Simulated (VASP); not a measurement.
# WC in VASP: notebook, part 3 of 3

VASP 6.6.1. The steps go on from the part before.

**5. Electric field gradients, PBE (equal xy, yz and zx shear strains of +1 %)**

The input, INCAR:

```
SYSTEM = WC
ALGO     = Normal         ! electronic algorithm
EDIFF    = 1E-8           ! SCF threshold, eV
ENCUT    = 520            ! plane-wave cutoff, eV
GGA      = PE             ! functional
ISIF     = 2              ! what is computed and relaxed
ISMEAR   = -1             ! smearing method
LASPH    = .TRUE.         ! aspherical terms in the spheres
LCHARG   = .FALSE.        ! write CHGCAR
LEFG     = .TRUE.       
LREAL    = .FALSE.        ! projectors in reciprocal space
LWAVE    = .FALSE.        ! write WAVECAR
NBANDS   = 16             ! bands
NELM     = 100            ! most SCF steps
PREC     = Accurate       ! precision mode
SIGMA    = 0.05           ! smearing width, eV
```

The input, KPOINTS:

```
k-points
0
G
  13 13 12
  0 0 0
```

The input, POSCAR:

```
WC
1.0
    2.9005014360      0.0145025072      0.0145025072
   -1.4376911784      2.5046566737      0.0053082861
    0.0141450000      0.0141450000      2.8290000000
W C
1 1
Direct
    0.0000000000      0.0000000000      0.0000000000
    0.6666666667      0.3333333333      0.5000000000
```

Potentials or basis: VASP PAW PBE potentials, release 64 (W_sv, C).

Started as:

```console
cat potpaw_PBE.64/W_sv/POTCAR potpaw_PBE.64/C/POTCAR > POTCAR
mpirun -np 1 vasp_std > vasp.out
```

OUTCAR:

```text
SYSTEM = WC
   EDIFF = 1E-8
   ENCUT = 520
   GGA = PE
   ISIF = 2
   ISMEAR = -1
   LASPH = .TRUE.
   LREAL = .FALSE.
   NELM = 100
   PREC = Accurate

 ion  position               nearest neighbor table
   1  0.000  0.000  0.000-   2 2.18   2 2.18   2 2.18   2 2.19   2 2.20   2 2.21
   2  0.667  0.333  0.500-   1 2.18   1 2.18   1 2.18   1 2.19   1 2.20   1 2.21

  LATTYP: Found a triclinic cell.
 ALAT       =     5.0239414484
 B/A-ratio  =     0.5748386815
 C/A-ratio  =     0.5631177738
 COS(alpha) =     0.0036852528
 COS(beta)  =     0.0100244988
 COS(gamma) =     0.8647750968

  Lattice vectors:

 A1 = (   0.0251190792,   5.0238158546,   0.0251190794)
 A2 = (  -1.4376911784,   2.5046566737,   0.0053082861)
 A3 = (   0.0141450000,   0.0141450000,   2.8290000000)

Analysis of symmetry for initial positions (statically):
=====================================================================
 Subroutine PRICEL returns:
 Original cell was already a primitive cell.

 Routine SETGRP: Setting up the symmetry group for a
 triclinic supercell.

 Subroutine GETGRP returns: Found  1 space group operations
 (whereof  1 operations were pure point group operations)
 out of a pool of  2 trial point group operations.

The static configuration has the point symmetry C_1 .

Analysis of symmetry for dynamics (positions and initial velocities):
=====================================================================
 Subroutine PRICEL returns:
 Original cell was already a primitive cell.

 Routine SETGRP: Setting up the symmetry group for a
 triclinic supercell.

 Subroutine GETGRP returns: Found  1 space group operations
 (whereof  1 operations were pure point group operations)
 out of a pool of  2 trial point group operations.

The dynamic configuration has the point symmetry C_1 .

 Subroutine INISYM returns: Found  1 space group operations
 (whereof  1 operations are pure point group operations),
 and found     1 'primitive' translations

----------------------------------------------------------------------------------------

                                     Primitive cell

  volume of cell :      20.6100

  direct lattice vectors                    reciprocal lattice vectors
     2.900501436  0.014502507  0.014502507     0.343794769  0.197346437 -0.002705706
    -1.437691178  2.504656674  0.005308286    -0.001980714  0.398123571 -0.001980714
     0.014145000  0.014145000  2.829000000    -0.001758703 -0.001758703  0.353499383

  length of vectors
     2.900573948  2.887955878  2.829070724     0.396418693  0.398133425  0.353508132

  position of ions in fractional coordinates (direct lattice)
     0.000000000  0.000000000  0.000000000
     0.666666667  0.333333333  0.500000000

  ion indices of the primitive-cell ions
   primitive index   ion index
                 1           1
                 2           2

[... 76 lines left out ...]
   NFREE  =      0    steps in history (QN), initial steepest desc. (CG)
   ISIF   =      2    stress and relaxation
   ISYM   =      2    0-nonsym 1-usesym 2-fastsym
   POTIM  = 0.5000    time-step for ionic-motion
   TEBEG  =    0.0;   TEEND  =   0.0 temperature during run
   PSTRESS=    0.0 pullay stress
   NELECT =      18.0000    total number of electrons
   NUPDOWN=      -1.0000    fix difference up-down
   EMIN   =  10.00;   EMAX   =-10.00  energy-range for DOS
   EFERMI =   0.00;   METHOD = LEGACY
   ISMEAR =    -1;   SIGMA  =   0.05  broadening in eV -4-tet -1-fermi 0-gaus
   EFERMI_NEDOS =   21; number of points for ismear=-14 and -15
   IALGO  =     38    algorithm
   IMIX   =      4    mixing-type and parameters
     AMIX     =   0.40;   BMIX     =  1.00
     AMIX_MAG =   1.60;   BMIX_MAG =  1.00
  volume/ion in A,a.u.               =      10.30        69.54
  Fermi-wavevector in a.u.,A,eV,Ry     =   1.564852  2.957141 33.317422  2.448761
  Thomas-Fermi vector in A             =   2.667415
   LORBIT       =      0    0 simple, 1 ext, 2 COOP (PROOUT), +10 PAW based schemes
   GGA     = PE    functional components
   LHFCALC =     F    Hartree Fock is set to
   AEXX    =    0.0000 exact exchange contribution
   IVDW    =     0    specifies the selected vdW correction
   LEPSILON=     F    determine dielectric tensor
   LRPA    =     F    only Hartree local field effects (RPA)
 non-spin polarized calculation
  energy-cutoff  :      520.00
  volume of cell :       20.61
 maximum number of plane-waves:       574
 NGX is ok and might be reduce to    24

 number of electron      18.0000000 magnetization

 Free energy of the ion-electron system (eV)
  ---------------------------------------------------
  ext. energy  EPLUGINS =         0.00000000
  ---------------------------------------------------
  free energy    TOTEN  =       -22.43030265 eV

  energy without entropy =      -22.42769431  energy(sigma->0) =      -22.42899848

 E-fermi :  11.1901     XC(G=0): -13.8377

 val. band max:       11.1827353062   @ k =   0.1538  -0.0769   0.4167
 cond. band min:      11.1925637247   @ k =  -0.1538   0.0769   0.5000
 fundamental gap:      0.0098284185
 Fermi energy:        11.1901286343

 k-point     1 :       0.0000    0.0000    0.0000
  band No.  band energies     occupation
      1     -62.8080      2.00000
      2     -26.7861      2.00000
      3     -26.6971      2.00000
      4     -26.6761      2.00000
      5      -3.3257      2.00000
      6       6.8285      2.00000
[... 433 lines left out ...]
      3     -26.8923      2.00000
      4     -26.7007      2.00000
      5      -0.9394      2.00000
      6       4.9802      2.00000
[... 8 lines left out ...]
     15      26.2444      0.00000
     16      28.0904      0.00000

 [... further k-points ...]

------------------------ aborting loop because EDIFF is reached ----------------------------------------

  FORCE on cell =-STRESS in cart. coord.  units (eV):
  Direction    XX          YY          ZZ          XY          YZ          ZX
  --------------------------------------------------------------------------------------
  -------------------------------------------------------------------------------------
  Total        1.2253055      1.2256052      1.2866456     -0.3128993     -0.4099424     -0.4100008
  in kB       95.2527818     95.2760856    100.0212412    -24.3241589    -31.8680960    -31.8726380
  external PRESSURE =      96.8500362 kB  Pullay stress =       0.0000000 kB

 VOLUME and BASIS-vectors are now :
 -----------------------------------------------------------------------------
  energy-cutoff  :      520.00
  volume of cell :       20.61
      direct lattice vectors                 reciprocal lattice vectors
     2.900501436  0.014502507  0.014502507     0.343794769  0.197346437 -0.002705706
    -1.437691178  2.504656674  0.005308286    -0.001980714  0.398123571 -0.001980714
     0.014145000  0.014145000  2.829000000    -0.001758703 -0.001758703  0.353499383

 POSITION                                       TOTAL-FORCE (eV/Angst)
 -----------------------------------------------------------------------------------
      0.00000      0.00000      0.00000         0.055874      0.000206     -0.006452
      1.46151      0.85163      1.42594        -0.055874     -0.000206      0.006452
 -----------------------------------------------------------------------------------
    total drift:                               -0.000040     -0.000027      0.000012

  FREE ENERGIE OF THE ION-ELECTRON SYSTEM (eV)
  ---------------------------------------------------
  free  energy   TOTEN  =       -22.4303026519 eV

  energy  without entropy=      -22.4276943086  energy(sigma->0) =      -22.42899848

 Electric field gradients (V/A^2)
---------------------------------------------------------------------
 ion       V_xx      V_yy      V_zz      V_xy      V_xz      V_yz
---------------------------------------------------------------------
   1      71.973    72.474  -144.447     9.355    21.596    21.591
   2      -0.159    -0.166     0.324     0.415     0.968     0.968
---------------------------------------------------------------------

 Electric field gradients after diagonalization (V/A^2)
 (convention: |V_zz| > |V_xx| > |V_yy|)
----------------------------------------------------------------------
 ion       V_xx      V_yy      V_zz     asymmetry (V_yy - V_xx)/ V_zz
----------------------------------------------------------------------
   1      85.635    62.866  -148.500       0.153
   2      -1.081    -0.577     1.658       0.304
----------------------------------------------------------------------

           NMR quadrupolar parameters

 Cq : quadrupolar parameter    Cq=e*Q*V_zz/h
 eta: asymmetry parameters     (V_yy - V_xx)/ V_zz
 Q  : nuclear electric quadrupole moment in mb (millibarn)
----------------------------------------------------------------------
 ion       Cq(MHz)       eta       Q (mb)
----------------------------------------------------------------------
   1      -0.359       0.153       1.000
   2       0.004       0.304       1.000
----------------------------------------------------------------------
```

It took 4.4 min on 1 thread of Intel Xeon Platinum 8259CL at 2.50GHz (Skylake/Cascade Lake), shared host; peak memory 0.43 GiB.

Results:

```yaml
Free_energy: -22.4303 eV
Pressure: 9.7 GPa
Largest_force: 0.056 eV/Å
Band_gap_on_the_k_mesh: zero (bands 9 and 10 overlap by 1.18 eV)
Largest_electric_field_gradient_by_atom: W -148.5; C +1.7 V/Å²
```

Forces in eV/Å, atoms in the order of the input:
```
W    0.056  0.000 -0.006
C   -0.056  0.000  0.006
```

Electric field gradients, principal values (V/Å²):
```
atom   least  middle  greatest (by size)
 1 W  62.866  85.635            -148.500
 2 C  -0.577  -1.081               1.658
```

Caveat: the cell differs from its parent crystal (equal xy, yz and zx shear strains of +1 %); the cell stands under pressure; without QUAD_EFG the Cq values of the log hold for a quadrupole moment of 1 mb, not for the nuclei; spin-orbit coupling is left out, which moves the levels of the heavy elements.

**6. Overview**

| level | potentials or basis | cell | cutoff (eV) | gap on the mesh (eV) | pressure (GPa) | largest force (eV/Å) |
| --- | --- | --- | --- | --- | --- | --- |
| PBE+D4 | VASP PAW PBE potentials, release 64 (W_sv, C_h) | a = 2.901, b = 2.901, c = 2.829 Å, angles 90.0, 90.0, 120.0°, 2 atoms, atomic positions A | 1000 | none | 2.9 | 0.79 |
| PBE | VASP PAW PBE potentials, release 64 (W_sv, C_h) | a = 2.901, b = 2.901, c = 2.829 Å, angles 90.0, 90.0, 120.0°, 2 atoms, atomic positions A | 1000 | none | 10.0 | 0.79 |
| PBE | VASP PAW PBE potentials, release 64 (W_sv, C) | a = 2.901, b = 2.926, c = 2.829 Å, angles 90.4, 91.1, 120.9°, 2 atoms, atomic positions B | 520 | none | 10.1 | 0.15 |
| PBE | VASP PAW PBE potentials, release 64 (W_sv, C) | a = 2.901, b = 2.888, c = 2.829 Å, angles 89.8, 89.4, 119.6°, 2 atoms, atomic positions B | 520 | none | 9.7 | 0.06 |

Alike in all rows: task electric field gradients; no spin polarisation; k mesh 13 × 13 × 12; smearing fermi-dirac 0.05 eV.

Caveats: spin-orbit coupling is left out, which moves the levels of the heavy elements; the cell stands under pressure (at least some runs).

Total energies depend on the potentials used, so only differences within one code and one set of settings carry meaning.

The gap in the log of VASP goes by the Fermi energy; the results here count the filled bands.